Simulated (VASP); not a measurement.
# Pd (Fm-3m) in VASP: single point with LDA

Aim: the single point of Pd with LDA.

Everything below comes from runs of VASP 6.6.1. Logs are shortened: lines on timing, memory, paths and dates and some standing lists are left out, and cuts for length are marked.

### 1 The cell of the first run

Symmetry: Fm-3m, No. 225, cubic system. The conventional cell has a = 3.840 Å, b = 3.840 Å, c = 3.840 Å, α = 90.00°, β = 90.00°, γ = 90.00°. Within 3.6 Å of Pd (site symmetry m-3m) lie 12 Pd at 2.72 Å.

### 2 Single point, LDA

File INCAR:

```
SYSTEM = Pd
PREC = Accurate
ENCUT = 500
EDIFF = 1E-6
ISMEAR = 0
SIGMA = 0.1
LREAL = .FALSE.
LASPH = .TRUE.
NELM = 120
ALGO = Normal
ISIF = 2
LWAVE = .FALSE.
LCHARG = .TRUE.
GGA = CA
LELF = .TRUE.
LVHAR = .TRUE.
NBANDS = 11
GGA_COMPAT = .FALSE.
```

File KPOINTS:

```
regular mesh
0
G
  16 16 16
  0 0 0
```

File POSCAR:

```
Pd
1.0
    0.0000000000      1.9199738912      1.9199738912
    1.9199738912      0.0000000000      1.9199738912
    1.9199738912      1.9199738912      0.0000000000
Pd
1
Direct
    0.0000000000      0.0000000000      0.0000000000
```

Potentials or basis: VASP PAW LDA potentials, release 64 (Pd).

Started as:

```console
$ cat potpaw_LDA.64/Pd/POTCAR > POTCAR
$ mpirun -np 1 vasp_std > vasp.out
```

OUTCAR:

```text
SYSTEM = Pd
   PREC = Accurate
   ENCUT = 500
   EDIFF = 1E-6
   ISMEAR = 0
   LREAL = .FALSE.
   LASPH = .TRUE.
   NELM = 120
   ISIF = 2
   GGA = CA

 ion  position               nearest neighbor table
   1  0.000  0.000  0.000-

  LATTYP: Found a face centered cubic cell.
 ALAT       =     3.8399477824

  Lattice vectors:

 A1 = (   0.0000000000,   1.9199738912,   1.9199738912)
 A2 = (   1.9199738912,   0.0000000000,   1.9199738912)
 A3 = (   1.9199738912,   1.9199738912,   0.0000000000)

Analysis of symmetry for initial positions (statically):
=====================================================================
 Subroutine PRICEL returns:
 Original cell was already a primitive cell.

 Routine SETGRP: Setting up the symmetry group for a
 face centered cubic supercell.

 Subroutine GETGRP returns: Found 48 space group operations
 (whereof 48 operations were pure point group operations)
 out of a pool of 48 trial point group operations.

The static configuration has the point symmetry O_h .

Analysis of symmetry for dynamics (positions and initial velocities):
=====================================================================
 Subroutine PRICEL returns:
 Original cell was already a primitive cell.

 Routine SETGRP: Setting up the symmetry group for a
 face centered cubic supercell.

 Subroutine GETGRP returns: Found 48 space group operations
 (whereof 48 operations were pure point group operations)
 out of a pool of 48 trial point group operations.

The dynamic configuration has the point symmetry O_h .

 Subroutine INISYM returns: Found 48 space group operations
 (whereof 48 operations are pure point group operations),
 and found     1 'primitive' translations

----------------------------------------------------------------------------------------

                                     Primitive cell

  volume of cell :      14.1552

  direct lattice vectors                    reciprocal lattice vectors
     0.000000000  1.919973891  1.919973891    -0.260420208  0.260420208  0.260420208
     1.919973891  0.000000000  1.919973891     0.260420208 -0.260420208  0.260420208
     1.919973891  1.919973891  0.000000000     0.260420208  0.260420208 -0.260420208

  length of vectors
     2.715253116  2.715253116  2.715253116     0.451061031  0.451061031  0.451061031

  position of ions in fractional coordinates (direct lattice)
     0.000000000  0.000000000  0.000000000

  ion indices of the primitive-cell ions
   primitive index   ion index
                 1           1

----------------------------------------------------------------------------------------

 KPOINTS: regular mesh

Automatic generation of k-mesh.
 Grid dimensions read from file:
 generate k-points for:   16   16   16

 Generating k-lattice:

  Cartesian coordinates                     Fractional coordinates (reciprocal lattice)
    -0.016276263  0.016276263  0.016276263     0.062500000  0.000000000  0.000000000
     0.016276263 -0.016276263  0.016276263     0.000000000  0.062500000  0.000000000
     0.016276263  0.016276263 -0.016276263     0.000000000  0.000000000  0.062500000

  Length of vectors
     0.028191314  0.028191314  0.028191314

  Shift w.r.t. Gamma in fractional coordinates (k-lattice)
     0.000000000  0.000000000  0.000000000

 Subroutine IBZKPT returns following result:
 ===========================================

 Found    145 irreducible k-points:

 Following reciprocal coordinates:
            Coordinates               Weight
  0.000000  0.000000  0.000000      1.000000
  0.062500  0.000000  0.000000      8.000000
  0.125000  0.000000  0.000000      8.000000
  0.187500  0.000000  0.000000      8.000000
  0.250000  0.000000  0.000000      8.000000
  0.312500  0.000000  0.000000      8.000000
[... 16 lines left out ...]
 -0.125000  0.062500  0.000000     24.000000
 -0.062500  0.062500  0.000000     12.000000
 [... further k-points ...]
   k-points           NKPTS =    145   k-points in BZ     NKDIM =    145   number of bands    NBANDS=     11
   number of dos      NEDOS =    301   number of ions     NIONS =      1
   total plane-waves  NPLWV =   8000
   dimension x,y,z NGX =    20 NGY =   20 NGZ =   20
   dimension x,y,z NGXF=    40 NGYF=   40 NGZF=   40
   ions per type =               1
   NGX,Y,Z   is equivalent  to a cutoff of  12.25, 12.25, 12.25 a.u.
   NGXF,Y,Z  is equivalent  to a cutoff of  24.49, 24.49, 24.49 a.u.
 SYSTEM =  Pd
   PREC   = accura    normal or accurate (medium, high low for compatibility)
   ISTART =      0    job   : 0-new  1-cont  2-samecut
   ICHARG =      2    charge: 1-file 2-atom 10-const
   ISPIN  =      1    spin polarized calculation?
   LNONCOLLINEAR =      F non collinear calculations
   LSORBIT =      F    spin-orbit coupling
   LASPH  =      T    aspherical Exc in radial PAW
   ENCUT  =  500.0 eV  36.75 Ry    6.06 a.u.   4.95  4.95  4.95*2*pi/ulx,y,z
   NELM   =    120;   NELMIN=  2; NELMDL= -5     # of ELM steps
   EDIFF  = 0.1E-05   stopping-criterion for ELM
   LREAL  =      F    real-space projection
   EDIFFG = 0.1E-04   stopping-criterion for IOM
   NSW    =      0    number of steps for IOM
   IBRION =     -1    ionic relax: 0-MD 1-quasi-New 2-CG
   NFREE  =      0    steps in history (QN), initial steepest desc. (CG)
   ISIF   =      2    stress and relaxation
   ISYM   =      2    0-nonsym 1-usesym 2-fastsym
   POTIM  = 0.5000    time-step for ionic-motion
   TEBEG  =    0.0;   TEEND  =   0.0 temperature during run
   PSTRESS=    0.0 pullay stress
   NELECT =      10.0000    total number of electrons
   NUPDOWN=      -1.0000    fix difference up-down
   EMIN   =  10.00;   EMAX   =-10.00  energy-range for DOS
   EFERMI =   0.00;   METHOD = LEGACY
   ISMEAR =     0;   SIGMA  =   0.10  broadening in eV -4-tet -1-fermi 0-gaus
   EFERMI_NEDOS =   21; number of points for ismear=-14 and -15
   IALGO  =     38    algorithm
   IMIX   =      4    mixing-type and parameters
     AMIX     =   0.40;   BMIX     =  1.00
     AMIX_MAG =   1.60;   BMIX_MAG =  1.00
  volume/ion in A,a.u.               =      14.16        95.52
  Fermi-wavevector in a.u.,A,eV,Ry     =   1.458040  2.755297 28.924372  2.125881
  Thomas-Fermi vector in A             =   2.574771
   LORBIT       =      0    0 simple, 1 ext, 2 COOP (PROOUT), +10 PAW based schemes
   GGA     = CA    functional components
   LHFCALC =     F    Hartree Fock is set to
   AEXX    =    0.0000 exact exchange contribution
   IVDW    =     0    specifies the selected vdW correction
   LEPSILON=     F    determine dielectric tensor
   LRPA    =     F    only Hartree local field effects (RPA)
 non-spin polarized calculation
 Gauss-broadening in eV      SIGMA  =   0.10
  energy-cutoff  :      500.00
  volume of cell :       14.16
 maximum number of plane-waves:       370
   NGX =  9   NGY =  9   NGZ =  9

 number of electron      10.0000005 magnetization

 Free energy of the ion-electron system (eV)
  ---------------------------------------------------
  ext. energy  EPLUGINS =         0.00000000
  ---------------------------------------------------
  free energy    TOTEN  =        -6.49872673 eV

  energy without entropy =       -6.48799470  energy(sigma->0) =       -6.49336071

 E-fermi :  10.3474     XC(G=0): -13.7685

 val. band max:       10.3470054204   @ k =   0.5000   0.3750   0.0625
 cond. band min:      10.3513319732   @ k =  -0.3750   0.3750   0.1250
 fundamental gap:      0.0043265528
 Fermi energy:        10.3473688925

 k-point     1 :       0.0000    0.0000    0.0000
  band No.  band energies     occupation
      1       2.7520      2.00000
      2       7.2592      2.00000
      3       7.2592      2.00000
      4       7.2592      2.00000
      5       9.0190      2.00000
      6       9.0190      2.00000
      7      27.4518      0.00000
      8      32.4084      0.00000
      9      32.4084      0.00000
     10      32.4084      0.00000
     11      35.9684      0.00000

 k-point     2 :       0.0625    0.0000    0.0000
  band No.  band energies     occupation
      1       2.8994      2.00000
      2       7.2041      2.00000
      3       7.3120      2.00000
      4       7.3120      2.00000
      5       8.9927      2.00000
      6       8.9927      2.00000
      7      27.6234      0.00000
      8      31.4953      0.00000
      9      32.5907      0.00000
     10      32.5907      0.00000
     11      35.9917      0.00000

 k-point     3 :       0.1250    0.0000    0.0000
  band No.  band energies     occupation
      1       3.3197      2.00000
      2       7.0749      2.00000
      3       7.4442      2.00000
      4       7.4442      2.00000
      5       8.9442      2.00000
      6       8.9442      2.00000
      7      27.9923      0.00000
      8      29.7251      0.00000
      9      33.1042      0.00000
     10      33.1042      0.00000
     11      36.0034      0.00000

 k-point     4 :       0.1875    0.0000    0.0000
  band No.  band energies     occupation
      1       3.9241      2.00000
      2       6.9921      2.00000
      3       7.5683      2.00000
      4       7.5683      2.00000
      5       8.9682      2.00000
      6       8.9682      2.00000
      7      27.2553      0.00000
      8      28.7762      0.00000
      9      33.8290      0.00000
     10      33.8290      0.00000
     11      36.0757      0.00000
[... 239 lines left out ...]
 k-point    22 :      -0.1875    0.0625    0.0000
  band No.  band energies     occupation
      1       4.2538      2.00000
      2       6.8876      2.00000
      3       7.6291      2.00000
      4       7.6630      2.00000
      5       8.7464      2.00000
      6       9.3170      2.00000
      7      26.6710      0.00000
      8      28.7374      0.00000
      9      32.6951      0.00000
     10      35.1802      0.00000
     11      35.2450      0.00000

 k-point    23 :      -0.1250    0.0625    0.0000
  band No.  band energies     occupation
      1       3.6304      2.00000
      2       6.9450      2.00000
      3       7.5398      2.00000
      4       7.5676      2.00000
      5       8.7461      2.00000
      6       9.1152      2.00000
      7      28.1453      0.00000
      8      29.0888      0.00000
      9      32.3336      0.00000
     10      34.0788      0.00000
     11      36.1154      0.00000

 k-point    24 :      -0.0625    0.0625    0.0000
  band No.  band energies     occupation
      1       3.1390      2.00000
      2       7.0989      2.00000
      3       7.3850      2.00000
      4       7.4257      2.00000
      5       8.8709      2.00000
      6       9.0440      2.00000
      7      27.8784      0.00000
      8      30.6180      0.00000
      9      32.2523      0.00000
     10      33.1852      0.00000
     11      36.0019      0.00000

 [... further k-points ...]
[... 5 lines left out ...]
  --------------------------------------------------------------------------------------
  -------------------------------------------------------------------------------------
  Total        0.0333664      0.0333664      0.0333664     -0.0000000      0.0000000     -0.0000000
  in kB        3.7766283      3.7766283      3.7766283     -0.0000000      0.0000000     -0.0000000
  external PRESSURE =       3.7766283 kB  Pullay stress =       0.0000000 kB

 VOLUME and BASIS-vectors are now :
 -----------------------------------------------------------------------------
  energy-cutoff  :      500.00
  volume of cell :       14.16
      direct lattice vectors                 reciprocal lattice vectors
     0.000000000  1.919973891  1.919973891    -0.260420208  0.260420208  0.260420208
     1.919973891  0.000000000  1.919973891     0.260420208 -0.260420208  0.260420208
     1.919973891  1.919973891  0.000000000     0.260420208  0.260420208 -0.260420208

 POSITION                                       TOTAL-FORCE (eV/Angst)
 -----------------------------------------------------------------------------------
      0.00000      0.00000      0.00000        -0.000000      0.000000     -0.000000
 -----------------------------------------------------------------------------------
    total drift:                                0.000000      0.000000      0.000000

  FREE ENERGIE OF THE ION-ELECTRON SYSTEM (eV)
  ---------------------------------------------------
  free  energy   TOTEN  =        -6.4987267272 eV

  energy  without entropy=       -6.4879947007  energy(sigma->0) =       -6.49336071
```

It took 8.8 s on 1 thread of Intel Xeon 8481C, shared host; peak memory 0.14 GiB.

Results:

```
Free energy            : -6.4987 eV
Pressure               : 0.4 GPa
Band gap on the k mesh : zero (bands 5 and 6 overlap by 1.71 eV)
```

Levels at points of the mesh, in eV from the Fermi level:
| k point | band 3 | band 4 | band 5 | band 6 | band 7 | band 8 |
| --- | --- | --- | --- | --- | --- | --- |
| (0.00, 0.00, 0.00) | -3.09 | -3.09 | -1.33 | -1.33 | 17.10 | 22.06 |
| (0.50, 0.00, 0.00) | -3.13 | -0.03 | -0.03 | 0.82 | 7.56 | 16.49 |
| (0.50, 0.50, 0.00) | -0.05 | 0.30 | 0.30 | 3.22 | 11.13 | 13.26 |
